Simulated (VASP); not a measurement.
# GdIrF (P4/nmm) in VASP: single point with PBE

Aim: the single point of GdIrF with PBE.

Everything below comes from runs of VASP 6.6.1. Logs are shortened: lines on timing, memory, paths and dates and some standing lists are left out, and cuts for length are marked.

## 1. The cell of the first run

It takes space group P4/nmm (No. 129, tetragonal). The conventional cell has a = 4.180 Å, b = 4.180 Å, c = 6.874 Å, α = 90.00°, β = 90.00°, γ = 90.00°. Gd (site symmetry 4mm) has 4 F at 3.09 Å and 6 Ir at 3.09 to 3.63 Å and 8 Gd at 3.77 to 4.18 Å within 4.2 Å. Within 3.3 Å of Ir (site symmetry 4mm) lie 4 F at 2.49 Å and 5 Gd at 3.09 to 3.25 Å. Within 3.3 Å of F (site symmetry -4m2) lie 4 Ir at 2.49 Å and 4 F at 2.96 Å and 4 Gd at 3.09 Å.

The cell was generated, and may not be a known phase.

## 2. Single point, PBE, collinear spin, ferromagnetic start

The input, INCAR:

```
PREC = Accurate ; ENCUT = 520
EDIFF = 1E-6 ; ISMEAR = 0
SIGMA = 0.1 ; LREAL = False
LASPH = True ; NELM = 150
ALGO = Normal ; ISIF = 2
LWAVE = False ; LCHARG = False
ISPIN = 2 ; MAGMOM = 7 7 1 1 0 0
LORBIT = 11 ; LMAXMIX = 6
GGA = PE ; NBANDS = 47
```

The input, KPOINTS:

```
regular mesh
0
Gamma
  4 4 4
```

The input, POSCAR:

```
GdIrF
1.0
    4.1800377900      0.0000000000      0.0000000000
    0.0000000000      4.1800377900      0.0000000000
    0.0000000000      0.0000000000      6.8742950200
Gd Ir F
2 2 2
Direct
    0.0000000000      0.5000000000      0.3301449400
    0.5000000000      0.0000000000      0.6698550600
    0.0000000000      0.5000000000      0.8023629800
    0.5000000000      0.0000000000      0.1976370200
    0.0000000000      0.0000000000      0.0000000000
    0.5000000000      0.5000000000      0.0000000000
```

Potentials or basis: VASP PAW PBE potentials, release 64 (Gd, Ir, F).

On the command line:

```
cat potpaw_PBE.64/Gd/POTCAR potpaw_PBE.64/Ir/POTCAR potpaw_PBE.64/F/POTCAR > POTCAR
mpirun -np 1 vasp_std > vasp.out
```

OUTCAR:

```text
PREC = Accurate
   ENCUT = 520
   EDIFF = 1E-6
   ISMEAR = 0
   LREAL = False
   LASPH = True
   NELM = 150
   ISIF = 2
   ISPIN = 2
   LORBIT = 11
   GGA = PE

 ion  position               nearest neighbor table
   1  0.000  0.500  0.330-   4 3.09   4 3.09   4 3.09   4 3.09   3 3.25
   2  0.500  0.000  0.670-   3 3.09   3 3.09   3 3.09   3 3.09   4 3.25
   3  0.000  0.500  0.802-   5 2.49   6 2.49   5 2.49   6 2.49   2 3.09   2 3.09   2 3.09   2 3.09
                             1 3.25
   4  0.500  0.000  0.198-   5 2.49   6 2.49   6 2.49   5 2.49   1 3.09   1 3.09   1 3.09   1 3.09
                             2 3.25
   5  0.000  0.000  0.000-   3 2.49   4 2.49   3 2.49   4 2.49
   6  0.500  0.500  0.000-   3 2.49   4 2.49   4 2.49   3 2.49

  LATTYP: Found a simple tetragonal cell.
 ALAT       =     4.1800377900
 C/A-ratio  =     1.6445533187

  Lattice vectors:

 A1 = (   4.1800377900,   0.0000000000,   0.0000000000)
 A2 = (   0.0000000000,   4.1800377900,   0.0000000000)
 A3 = (   0.0000000000,   0.0000000000,   6.8742950200)

Analysis of symmetry for initial positions (statically):
=====================================================================
 Subroutine PRICEL returns:
 Original cell was already a primitive cell.

 Routine SETGRP: Setting up the symmetry group for a
 simple tetragonal supercell.

 Subroutine GETGRP returns: Found 16 space group operations
 (whereof  8 operations were pure point group operations)
 out of a pool of 16 trial point group operations.

The static configuration has the point symmetry D_2d.
 The point group associated with its full space group is D_4h.

Analysis of symmetry for dynamics (positions and initial velocities):
=====================================================================
 Subroutine PRICEL returns:
 Original cell was already a primitive cell.

 Routine SETGRP: Setting up the symmetry group for a
 simple tetragonal supercell.

 Subroutine GETGRP returns: Found 16 space group operations
 (whereof  8 operations were pure point group operations)
 out of a pool of 16 trial point group operations.

The dynamic configuration has the point symmetry D_2d.
 The point group associated with its full space group is D_4h.

Analysis of structural, dynamic, and magnetic symmetry:
=====================================================================
 Subroutine PRICEL returns:
 Original cell was already a primitive cell.

 Routine SETGRP: Setting up the symmetry group for a
 simple tetragonal supercell.
[... 145 lines left out ...]

 number of electron      68.0000015 magnetization      16.0370743

 Free energy of the ion-electron system (eV)
  ---------------------------------------------------
  ext. energy  EPLUGINS =         0.00000000
  ---------------------------------------------------
  free energy    TOTEN  =       -48.83446644 eV

  energy without entropy =      -48.81762856  energy(sigma->0) =      -48.82604750

 E-fermi :   3.3155     XC(G=0): -10.7483

 val. band max:        3.2709713189   @ k =   0.2500   0.0000   0.0000
 cond. band min:       3.3645183399   @ k =   0.2500   0.2500   0.2500
 fundamental gap:      0.0935470210
 Fermi energy:         3.3155409461

 spin component 1

 k-point     1 :       0.0000    0.0000    0.0000
  band No.  band energies     occupation
      1     -41.3116      1.00000
      2     -41.2897      1.00000
      3     -20.5208      1.00000
      4     -20.1453      1.00000
      5     -18.7141      1.00000
      6     -18.6233      1.00000
[... 871 lines left out ...]
     45       5.5885      0.00000
     46       5.5885      0.00000
 Fermi energy:         3.3155409461

 spin component 2

 k-point     1 :       0.0000    0.0000    0.0000
  band No.  band energies     occupation
      1     -38.2002      1.00000
      2     -38.1712      1.00000
      3     -20.3333      1.00000
      4     -19.9726      1.00000
      5     -16.6094      1.00000
      6     -16.4651      1.00000
[... 871 lines left out ...]
     45       6.1559      0.00000
     46       6.1559      0.00000
 [bands above 46 left out]

------------------------ aborting loop because EDIFF is reached ----------------------------------------

  FORCE on cell =-STRESS in cart. coord.  units (eV):
  Direction    XX          YY          ZZ          XY          YZ          ZX
  --------------------------------------------------------------------------------------
  -------------------------------------------------------------------------------------
  Total       -6.5748038     -6.5748038     -8.5177498      0.0000000      0.0000000      0.0000000
  in kB      -87.7010507    -87.7010507   -113.6179312      0.0000000      0.0000000      0.0000000
  external PRESSURE =     -96.3400109 kB  Pullay stress =       0.0000000 kB

 VOLUME and BASIS-vectors are now :
 -----------------------------------------------------------------------------
  energy-cutoff  :      520.00
  volume of cell :      120.11
      direct lattice vectors                 reciprocal lattice vectors
     4.180037790  0.000000000  0.000000000     0.239232287  0.000000000  0.000000000
     0.000000000  4.180037790  0.000000000     0.000000000  0.239232287  0.000000000
     0.000000000  0.000000000  6.874295020     0.000000000  0.000000000  0.145469462

 POSITION                                       TOTAL-FORCE (eV/Angst)
 -----------------------------------------------------------------------------------
      0.00000      2.09002      2.26951         0.000000     -0.000000     -0.169774
      2.09002      0.00000      4.60478        -0.000000     -0.000000      0.169774
      0.00000      2.09002      5.51568         0.000000      0.000000     -2.805311
      2.09002      0.00000      1.35862         0.000000      0.000000      2.805311
      0.00000      0.00000      0.00000         0.000000      0.000000      0.000000
      2.09002      2.09002      0.00000         0.000000     -0.000000      0.000000
 -----------------------------------------------------------------------------------
    total drift:                                0.000000     -0.000000      0.000000

  FREE ENERGIE OF THE ION-ELECTRON SYSTEM (eV)
  ---------------------------------------------------
  free  energy   TOTEN  =       -48.8344664402 eV

  energy  without entropy=      -48.8176285572  energy(sigma->0) =      -48.82604750

 total charge

# of ion       s       p       d       f       tot
--------------------------------------------------
    1        2.040   5.602   0.450   7.039  15.130
    2        2.040   5.602   0.450   7.039  15.130
    3        0.651   0.208   6.974   0.000   7.833
    4        0.651   0.208   6.974   0.000   7.833
    5        1.756   4.259   0.000   0.000   6.015
    6        1.756   4.259   0.000   0.000   6.015
--------------------------------------------------
tot          8.894  20.138  14.848  14.077  57.958

 magnetization (x)

# of ion       s       p       d       f       tot
--------------------------------------------------
    1       -0.004  -0.078   0.038   6.793   6.749
    2       -0.004  -0.078   0.038   6.793   6.749
    3        0.044   0.010   0.817   0.000   0.871
    4        0.044   0.010   0.817   0.000   0.871
    5        0.001   0.091   0.000   0.000   0.092
    6        0.001   0.091   0.000   0.000   0.092
--------------------------------------------------
tot          0.083   0.046   1.708  13.586  15.424
```

OSZICAR:

```text
N       E                     dE             d eps       ncg     rms          rms(c)
DAV:   1     0.612691523212E+03    0.61269E+03   -0.25044E+04  5320   0.719E+03
DAV:   2     0.113910405073E+03   -0.49878E+03   -0.45460E+03  5605   0.899E+02
DAV:   3    -0.220903873759E+02   -0.13600E+03   -0.12171E+03  5181   0.263E+02
[... 23 lines left out ...]
DAV:  27    -0.488344461561E+02   -0.12608E-03   -0.38582E-05  5776   0.871E-02    0.125E+01
DAV:  28    -0.488344140524E+02    0.32104E-04   -0.96008E-06  4665   0.607E-02    0.125E+01
DAV:  29    -0.488344585369E+02   -0.44484E-04   -0.16366E-06  2628   0.281E-02    0.125E+01
DAV:  30    -0.488344815896E+02   -0.23053E-04   -0.33857E-06  3315   0.146E-02    0.125E+01
DAV:  31    -0.488344661313E+02    0.15458E-04   -0.74475E-07  2381   0.143E-02    0.125E+01
DAV:  32    -0.488344664402E+02   -0.30899E-06   -0.46424E-07  2306   0.977E-03
   1 F= -.48834466E+02 E0= -.48826047E+02  d E =-.168379E-01  mag=    16.0357
```

It took 12 min on 1 thread of AMD EPYC (Zen 3), shared host; peak memory 0.35 GiB.

What came out:

```yaml
Free_energy: -48.8345 eV
Pressure: -9.6 GPa
Largest_force: 2.805 eV/Å
Band_gap_on_the_k_mesh: zero (filled and empty bands overlap)
Net_moment: 16.04 μB per cell
Site_moments: Gd +6.75; Ir +0.87; F +0.09 μB
Valence_electrons_inside_the_program's_atomic_spheres: Gd 15.13; Ir 7.83; F 6.01
```

Forces in eV/Å, atoms in the order of the input:
```
Gd   0.000  0.000 -0.170
Gd   0.000  0.000  0.170
Ir   0.000  0.000 -2.805
Ir   0.000  0.000  2.805
F    0.000  0.000  0.000
F    0.000  0.000  0.000
```

Caveat: the k points lie up to 0.38 Å⁻¹ apart; spin-orbit coupling is left out, which moves the levels of the heavy elements; semilocal functionals describe open f shells poorly, which spoils levels, moments and volumes; forces of over 1 eV/Å act on the atoms, so gaps and moduli don't describe the material at rest. The state reached can hang on the start; a lower one may exist.

The gap in the log of VASP goes by the Fermi energy; the results here count the filled bands.